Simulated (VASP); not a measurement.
# Bi3P2 (R-3c) in VASP: single point with PBE

Aim: the single point of Bi3P2 with PBE.

All numbers are computed with VASP 6.6.1; they aren't measurements. Logs are shortened: lines on timing, memory, paths and dates and some standing lists are left out, and cuts for length are marked.

**1. The cell of the first run**

Symmetry: R-3c, No. 167, trigonal system. The conventional cell has a = 6.374 Å, b = 6.374 Å, c = 23.772 Å, α = 90.00°, β = 90.00°, γ = 120.00°. Bi (site symmetry 2) has 4 P at 2.82 to 3.05 Å and 4 Bi at 3.59 Å within 3.7 Å. Within 3.8 Å of P (site symmetry 3) lie 6 Bi at 2.82 to 3.05 Å and 4 P at 3.45 to 3.72 Å.

**2. Single point, PBE**

Contents of INCAR:

```
SYSTEM = Bi3P2
  PREC = Accurate
  ENCUT = 520
  EDIFF = 1E-7
  ISMEAR = 0
  SIGMA = 0.1
  LREAL = .FALSE.
  LASPH = .TRUE.
  NELM = 80
  ALGO = Normal
  ISIF = 2
  LWAVE = .FALSE.
  LCHARG = .TRUE.
  GGA = PE
  LELF = .TRUE.
  LVHAR = .TRUE.
  NBANDS = 66
```

Contents of KPOINTS:

```
regular mesh
0
G
  6 6 6
  0 0 0
```

Contents of POSCAR:

```
Bi3P2
1.0
    3.1869193833      1.8399687638      7.9240359691
   -3.1869193833      1.8399687638      7.9240359691
    0.0000000000     -3.6799375276      7.9240359691
Bi P
6 4
Direct
    0.6004738926      0.8995261074      0.2500000000
    0.2500000000      0.6004738926      0.8995261074
    0.8995261074      0.2500000000      0.6004738926
    0.3995261074      0.1004738926      0.7500000000
    0.7500000000      0.3995261074      0.1004738926
    0.1004738926      0.7500000000      0.3995261074
    0.3225008939      0.3225008939      0.3225008939
    0.1774991061      0.1774991061      0.1774991061
    0.6774991061      0.6774991061      0.6774991061
    0.8225008939      0.8225008939      0.8225008939
```

Potentials or basis: VASP PAW PBE potentials, release 64 (Bi_d, P).

Launch:

```sh
cat potpaw_PBE.64/Bi_d/POTCAR potpaw_PBE.64/P/POTCAR > POTCAR
mpirun -np 1 vasp_std > vasp.out
```

OUTCAR:

```text
SYSTEM = Bi3P2
   PREC = Accurate
   ENCUT = 520
   EDIFF = 1E-7
   ISMEAR = 0
   LREAL = .FALSE.
   LASPH = .TRUE.
   NELM = 80
   ISIF = 2
   GGA = PE

 ion  position               nearest neighbor table
   1  0.600  0.900  0.250-   7 2.82   8 2.82   9 3.05  10 3.05   2 3.59   3 3.59   2 3.59   3 3.59
                             2 3.87   3 3.87
   2  0.250  0.600  0.900-   7 2.82   8 2.82   9 3.05  10 3.05   1 3.59   1 3.59   3 3.59   3 3.59
                             3 3.87   1 3.87
   3  0.900  0.250  0.600-   7 2.82   8 2.82  10 3.05   9 3.05   1 3.59   1 3.59   2 3.59   2 3.59
                             2 3.87   1 3.87
   4  0.400  0.100  0.750-   9 2.82  10 2.82   7 3.05   8 3.05   6 3.59   5 3.59   6 3.59   5 3.59
                             5 3.87   6 3.87
   5  0.750  0.400  0.100-   9 2.82  10 2.82   7 3.05   8 3.05   4 3.59   4 3.59   6 3.59   6 3.59
                             6 3.87   4 3.87
   6  0.100  0.750  0.400-   9 2.82  10 2.82   8 3.05   7 3.05   4 3.59   4 3.59   5 3.59   5 3.59
                             5 3.87   4 3.87
   7  0.323  0.323  0.323-   2 2.82   3 2.82   1 2.82   4 3.05   5 3.05   6 3.05
   8  0.177  0.177  0.177-   2 2.82   3 2.82   1 2.82   4 3.05   6 3.05   5 3.05
   9  0.677  0.677  0.677-   5 2.82   6 2.82   4 2.82   1 3.05   2 3.05   3 3.05
  10  0.823  0.823  0.823-   5 2.82   6 2.82   4 2.82   1 3.05   3 3.05   2 3.05

  LATTYP: Found a trigonal (rhomboedric) cell.
 ALAT       =     8.7368350246
 COS(alpha) =     0.7338883543

  Lattice vectors:

 A1 = (   3.1869193833,   1.8399687638,   7.9240359691)
 A2 = (  -3.1869193833,   1.8399687638,   7.9240359691)
 A3 = (   0.0000000000,  -3.6799375276,   7.9240359691)

Analysis of symmetry for initial positions (statically):
=====================================================================
 Subroutine PRICEL returns:
 Original cell was already a primitive cell.

 Routine SETGRP: Setting up the symmetry group for a
 trigonal (rhombohedral) supercell.

 Subroutine GETGRP returns: Found 12 space group operations
 (whereof  6 operations were pure point group operations)
 out of a pool of 12 trial point group operations.

The static configuration has the point symmetry S_6 .
 The point group associated with its full space group is D_3d.

Analysis of symmetry for dynamics (positions and initial velocities):
=====================================================================
 Subroutine PRICEL returns:
 Original cell was already a primitive cell.

 Routine SETGRP: Setting up the symmetry group for a
 trigonal (rhombohedral) supercell.

 Subroutine GETGRP returns: Found 12 space group operations
 (whereof  6 operations were pure point group operations)
 out of a pool of 12 trial point group operations.

The dynamic configuration has the point symmetry S_6 .
 The point group associated with its full space group is D_3d.

 Subroutine INISYM returns: Found 12 space group operations
 (whereof  6 operations are pure point group operations),
 and found     1 'primitive' translations

----------------------------------------------------------------------------------------

                                     Primitive cell

  volume of cell :     278.7913

  direct lattice vectors                    reciprocal lattice vectors
     3.186919383  1.839968764  7.924035969     0.156891324  0.090581248  0.042066106
    -3.186919383  1.839968764  7.924035969    -0.156891324  0.090581248  0.042066106
     0.000000000 -3.679937528  7.924035969     0.000000000 -0.181162496  0.042066106

  length of vectors
     8.736835025  8.736835025  8.736835025     0.185982276  0.185982276  0.185982276

  position of ions in fractional coordinates (direct lattice)
     0.600473893  0.899526107  0.250000000
     0.250000000  0.600473893  0.899526107
     0.899526107  0.250000000  0.600473893
     0.399526107  0.100473893  0.750000000
     0.750000000  0.399526107  0.100473893
     0.100473893  0.750000000  0.399526107
     0.322500894  0.322500894  0.322500894
     0.177499106  0.177499106  0.177499106
     0.677499106  0.677499106  0.677499106
     0.822500894  0.822500894  0.822500894

  ion indices of the primitive-cell ions
   primitive index   ion index
                 1           1
                 2           2
                 3           3
                 4           4
                 5           5
                 6           6
                 7           7
                 8           8
                 9           9
                10          10

----------------------------------------------------------------------------------------

 KPOINTS: regular mesh

Automatic generation of k-mesh.
 Grid dimensions read from file:
 generate k-points for:    6    6    6

 Generating k-lattice:

  Cartesian coordinates                     Fractional coordinates (reciprocal lattice)
     0.026148554  0.015096875  0.007011018     0.166666667 -0.000000000 -0.000000000
    -0.026148554  0.015096875  0.007011018    -0.000000000  0.166666667 -0.000000000
     0.000000000 -0.030193749  0.007011018    -0.000000000 -0.000000000  0.166666667

  Length of vectors
     0.030997046  0.030997046  0.030997046

  Shift w.r.t. Gamma in fractional coordinates (k-lattice)
     0.000000000  0.000000000  0.000000000

 Subroutine IBZKPT returns following result:
 ===========================================

 Found     32 irreducible k-points:

 Following reciprocal coordinates:
            Coordinates               Weight
  0.000000  0.000000  0.000000      1.000000
  0.166667 -0.000000  0.000000      6.000000
  0.333333  0.000000  0.000000      6.000000
  0.500000 -0.000000  0.000000      3.000000
  0.166667  0.166667  0.000000      6.000000
  0.333333  0.166667  0.000000     12.000000
[... 16 lines left out ...]
  0.500000  0.500000  0.166667      6.000000
 -0.333333  0.500000  0.166667     12.000000
 [... further k-points ...]
   k-points           NKPTS =     32   k-points in BZ     NKDIM =     32   number of bands    NBANDS=     66
   number of dos      NEDOS =    301   number of ions     NIONS =     10
   total plane-waves  NPLWV = 343000
   dimension x,y,z NGX =    70 NGY =   70 NGZ =   70
   dimension x,y,z NGXF=   140 NGYF=  140 NGZF=  140
   ions per type =               6   4
   NGX,Y,Z   is equivalent  to a cutoff of  13.32, 13.32, 13.32 a.u.
   NGXF,Y,Z  is equivalent  to a cutoff of  26.64, 26.64, 26.64 a.u.
 SYSTEM =  Bi3P2
   PREC   = accura    normal or accurate (medium, high low for compatibility)
   ISTART =      0    job   : 0-new  1-cont  2-samecut
   ICHARG =      2    charge: 1-file 2-atom 10-const
   ISPIN  =      1    spin polarized calculation?
   LNONCOLLINEAR =      F non collinear calculations
   LSORBIT =      F    spin-orbit coupling
   LASPH  =      T    aspherical Exc in radial PAW
   ENCUT  =  520.0 eV  38.22 Ry    6.18 a.u.  16.24 16.24 16.24*2*pi/ulx,y,z
   NELM   =     80;   NELMIN=  2; NELMDL= -5     # of ELM steps
   EDIFF  = 0.1E-06   stopping-criterion for ELM
   LREAL  =      F    real-space projection
   EDIFFG = 0.1E-05   stopping-criterion for IOM
   NSW    =      0    number of steps for IOM
   IBRION =     -1    ionic relax: 0-MD 1-quasi-New 2-CG
   NFREE  =      0    steps in history (QN), initial steepest desc. (CG)
   ISIF   =      2    stress and relaxation
   ISYM   =      2    0-nonsym 1-usesym 2-fastsym
   POTIM  = 0.5000    time-step for ionic-motion
   TEBEG  =    0.0;   TEEND  =   0.0 temperature during run
   PSTRESS=    0.0 pullay stress
   NELECT =     110.0000    total number of electrons
   NUPDOWN=      -1.0000    fix difference up-down
   EMIN   =  10.00;   EMAX   =-10.00  energy-range for DOS
   EFERMI =   0.00;   METHOD = LEGACY
   ISMEAR =     0;   SIGMA  =   0.10  broadening in eV -4-tet -1-fermi 0-gaus
   EFERMI_NEDOS =   21; number of points for ismear=-14 and -15
   IALGO  =     38    algorithm
   IMIX   =      4    mixing-type and parameters
     AMIX     =   0.40;   BMIX     =  1.00
     AMIX_MAG =   1.60;   BMIX_MAG =  1.00
  volume/ion in A,a.u.               =      27.88       188.14
  Fermi-wavevector in a.u.,A,eV,Ry     =   1.200732  2.269054 19.616291  1.441757
  Thomas-Fermi vector in A             =   2.336560
   LORBIT       =      0    0 simple, 1 ext, 2 COOP (PROOUT), +10 PAW based schemes
   GGA     = PE    functional components
   LHFCALC =     F    Hartree Fock is set to
   AEXX    =    0.0000 exact exchange contribution
   IVDW    =     0    specifies the selected vdW correction
   LEPSILON=     F    determine dielectric tensor
   LRPA    =     F    only Hartree local field effects (RPA)
 non-spin polarized calculation
 Gauss-broadening in eV      SIGMA  =   0.10
  energy-cutoff  :      520.00
  volume of cell :      278.79
 maximum number of plane-waves:      7530
 NGX is ok and might be reduce to    70

 number of electron     110.0000018 magnetization

 Free energy of the ion-electron system (eV)
  ---------------------------------------------------
  ext. energy  EPLUGINS =         0.00000000
  ---------------------------------------------------
  free energy    TOTEN  =       -41.94077816 eV

  energy without entropy =      -41.91676270  energy(sigma->0) =      -41.92877043

 E-fermi :   6.7046     XC(G=0):  -9.8316

 val. band max:        6.7040831608   @ k =   0.5000   0.5000   0.1667
 cond. band min:       6.7104106970   @ k =  -0.3333   0.1667   0.1667
 fundamental gap:      0.0063275362
 Fermi energy:         6.7046026123

 k-point     1 :       0.0000    0.0000    0.0000
  band No.  band energies     occupation
      1     -16.3128      2.00000
      2     -16.3028      2.00000
      3     -16.2990      2.00000
      4     -16.2990      2.00000
      5     -16.2968      2.00000
      6     -16.2968      2.00000
[... 58 lines left out ...]
     65       9.9667      0.00000
     66      11.1711      0.00000

 k-point     2 :       0.1667   -0.0000    0.0000
  band No.  band energies     occupation
      1     -16.3105      2.00000
      2     -16.3025      2.00000
      3     -16.3009      2.00000
      4     -16.2990      2.00000
      5     -16.2975      2.00000
      6     -16.2975      2.00000
[... 1576 lines left out ...]
     65       9.8360      0.00000
     66      10.3645      0.00000

 [... further k-points ...]
[... 5 lines left out ...]
  --------------------------------------------------------------------------------------
  -------------------------------------------------------------------------------------
  Total       -0.0986853     -0.0986853     -0.0553497     -0.0000000      0.0000000      0.0000000
  in kB       -0.5671317     -0.5671317     -0.3180878     -0.0000000      0.0000000      0.0000000
  external PRESSURE =      -0.4841171 kB  Pullay stress =       0.0000000 kB

 VOLUME and BASIS-vectors are now :
 -----------------------------------------------------------------------------
  energy-cutoff  :      520.00
  volume of cell :      278.79
      direct lattice vectors                 reciprocal lattice vectors
     3.186919383  1.839968764  7.924035969     0.156891324  0.090581248  0.042066106
    -3.186919383  1.839968764  7.924035969    -0.156891324  0.090581248  0.042066106
     0.000000000 -3.679937528  7.924035969     0.000000000 -0.181162496  0.042066106

 POSITION                                       TOTAL-FORCE (eV/Angst)
 -----------------------------------------------------------------------------------
     -0.95306      1.83997     13.86706        -0.000914      0.000000      0.000000
     -1.11693     -1.74535     13.86706         0.000457     -0.000792      0.000000
      2.06999     -0.09461     13.86706         0.000457      0.000792      0.000000
      0.95306     -1.83997      9.90504         0.000914      0.000000      0.000000
      1.11693      1.74535      9.90504        -0.000457      0.000792      0.000000
     -2.06999      0.09461      9.90504        -0.000457     -0.000792      0.000000
      0.00000      0.00000      7.66653         0.000000      0.000000     -0.001988
      0.00000      0.00000      4.21953         0.000000      0.000000      0.001988
      0.00000      0.00000     16.10558         0.000000      0.000000      0.001988
      0.00000      0.00000     19.55258         0.000000      0.000000     -0.001988
 -----------------------------------------------------------------------------------
    total drift:                                0.000000      0.000000      0.000000

  FREE ENERGIE OF THE ION-ELECTRON SYSTEM (eV)
  ---------------------------------------------------
  free  energy   TOTEN  =       -41.9407781646 eV

  energy  without entropy=      -41.9167627023  energy(sigma->0) =      -41.92877043
```

It took 28 min on 1 thread of Intel Xeon Platinum 8488C (Sapphire Rapids), shared host; peak memory 0.88 GiB.

What came out:

```
Free energy            : -41.9408 eV
Pressure               : 0.0 GPa
Band gap on the k mesh : zero (bands 55 and 56 overlap by 1.47 eV)
```

Caveat: spin-orbit coupling is left out, which moves the levels of the heavy elements.
